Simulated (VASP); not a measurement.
# Al2Pd2PtSe3 (a cell with a defect): single point with PBE+U

Crystal: Al2Pd2PtSe3 (a cell with a defect).

```xyz
8
Lattice="-0.1014 5.6607 0.0253 5.7398 -0.1014 -0.1650 2.9796 2.7550 -5.3057" Properties=species:S:1:pos:R:3 pbc="T T T"
Se    4.3737    4.0846   -4.0889
Se    1.3289    4.1489   -1.1475
Se    4.3486    1.4172   -1.3412
Pt    7.2332    6.9734   -4.0628
Pd    2.8758    8.2960   -5.2728
Pd    2.5981    5.5372   -2.3865
Al    5.8702    5.2248   -5.3286
Al    5.7235    2.7055   -2.7478
```

```yaml
Program: VASP 6.6.1
Task: single point
Functional: PBE
Potentials_or_basis: VASP PAW PBE potentials, release 64 (Se, Pt, Pd, Al)
Cutoff: 520 eV
k_mesh: 4 × 4 × 4, shifted
Occupations: methfessel-paxton, width 0.1478 eV
Spin: collinear spin, zero start
Starting_moments: "[0.0, 0.0, 0.0, 0.0, 0.0, 0.0, 0.0, 0.0] μB"
Hubbard_terms: Pd d U = 3.03 eV
Dipole_correction: no
Charge: 1
Further_INCAR_settings: ALGO = Normal; EDIFF = 1e-06; NBANDS = 41; NELECT = 53.0
```

```yaml
Largest_force: 3.220 eV/Å
Net_moment: 0.00 μB per cell
Valence_electrons_inside_the_program's_atomic_spheres: Se 3.91, 3.89, 3.92; Pt 9.28; Pd 9.94, 9.72; Al 0.76, 0.74
```

Forces in eV/Å, atoms in the order of the input:
```
Se  -0.957  0.338  1.442
Se   0.059 -1.803  0.631
Se   0.204 -1.348 -0.762
Pt  -2.669 -1.271  1.276
Pd   0.623  1.622 -1.951
Pd   1.592  0.301 -0.341
Al   0.043  2.843  0.674
Al   1.107 -0.682 -0.968
```

Levels at points of the mesh, in eV from the Fermi level:
Spin up:
| k point | band 23 | band 24 | band 25 | band 26 | band 27 | band 28 | band 29 | band 30 |
| --- | --- | --- | --- | --- | --- | --- | --- | --- |
| (0.00, 0.12, 0.12) | -1.15 | -0.75 | -0.69 | -0.51 | -0.24 | -0.02 | 2.21 | 2.85 |
Spin down:
| k point | band 24 | band 25 | band 26 | band 27 | band 28 | band 29 |
| --- | --- | --- | --- | --- | --- | --- |
| (0.00, 0.12, 0.12) | -0.75 | -0.69 | -0.51 | -0.24 | -0.02 | 2.21 |

Eigenvalues of the final occupation matrices:
| site | spin | trace | eigenvalues |
| --- | --- | --- | --- |
| site 5 d | 1 | 4.48 | 0.80 0.88 0.92 0.93 0.94 |
| site 5 d | 2 | 4.48 | 0.80 0.88 0.92 0.93 0.94 |
| site 6 d | 1 | 4.46 | 0.80 0.88 0.92 0.93 0.94 |
| site 6 d | 2 | 4.46 | 0.80 0.88 0.92 0.93 0.94 |

Wall time 17 min on 1 thread of AMD EPYC 9R45, with other jobs on the host, peak memory 0.59 GiB.

Caveat: the cell carries a net charge on a neutralising background, which shifts energy and pressure; the cell is charged against a uniform background, so pressure and absolute levels hang on convention; spin-orbit coupling is left out, which moves the levels of the heavy elements.
